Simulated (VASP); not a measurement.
Wanted: the native input for a VASP 6.6.1 run.

```yaml
Task: single point
Functional: PBE
Potentials_or_basis: VASP PAW PBE potentials, release 64 (Hf_pv, B, C)
Cutoff: 600 eV
k_mesh: 4 × 4 × 4
Occupations: gaussian, width 0.2 eV
Spin: no spin polarisation
Dipole_correction: no
Further_INCAR_settings: ALGO = Normal; EDIFF = 1e-06; NBANDS = 26
```

The structure of HfB5C2 lies in POSCAR:

```
HfB5C2
1.0
    0.0000000000      3.4649519007      3.4649519007
    3.4649519007      0.0000000000      3.4649519007
    3.4649519007      3.4649519007      0.0000000000
Hf B C
1 5 2
Direct
    0.2500000000      0.2500000000      0.2500000000
    0.5000000000      0.5000000000      0.5000000000
    0.8730838158      0.8730838158      0.8730838158
    0.8730838158      0.8730838158      0.3807485527
    0.8730838158      0.3807485527      0.8730838158
    0.3807485527      0.8730838158      0.8730838158
    0.0000000000      0.0000000000      0.0000000000
    0.7500000000      0.7500000000      0.7500000000
```

The cell was generated, and may not be a known phase.

One way to write it, as run:

INCAR

```
SYSTEM = HfB5C2
ALGO = Normal
EDIFF = 1E-6
ENCUT = 600
GGA = PE
GGA_COMPAT = .False.
ISIF = 2
ISMEAR = 0
LASPH = .True.
LCHARG = .True.
LELF = .True.
LREAL = .False.
LVHAR = .True.
LWAVE = .False.
NBANDS = 26
NELM = 120
PREC = Accurate
SIGMA = 0.2
```

KPOINTS

```
k-points
0
Gamma
  4 4 4
  0 0 0
```

Potentials or basis: VASP PAW PBE potentials, release 64 (Hf_pv, B, C).

The run is started by

```console
$ cat potpaw_PBE.64/Hf_pv/POTCAR potpaw_PBE.64/B/POTCAR potpaw_PBE.64/C/POTCAR > POTCAR
$ mpirun -np 1 vasp_std > vasp.out
```

It gave:

```yaml
Pressure: -1.1 GPa
Largest_force: 0.045 eV/Å
Band_gap_on_the_k_mesh: zero (an odd number of electrons rules out a gap without spin polarisation)
```

Caveat: the k points lie up to 0.39 Å⁻¹ apart, too coarse for converged energies and pressures of a metal; spin-orbit coupling is left out, which moves the levels of the heavy elements; an odd number of electrons without spin polarisation forces a metal; a magnetic or distorted state may lie lower.

It took 20 s on 1 thread of Intel Xeon 8481C, with other jobs on the host, peak memory 0.24 GiB.
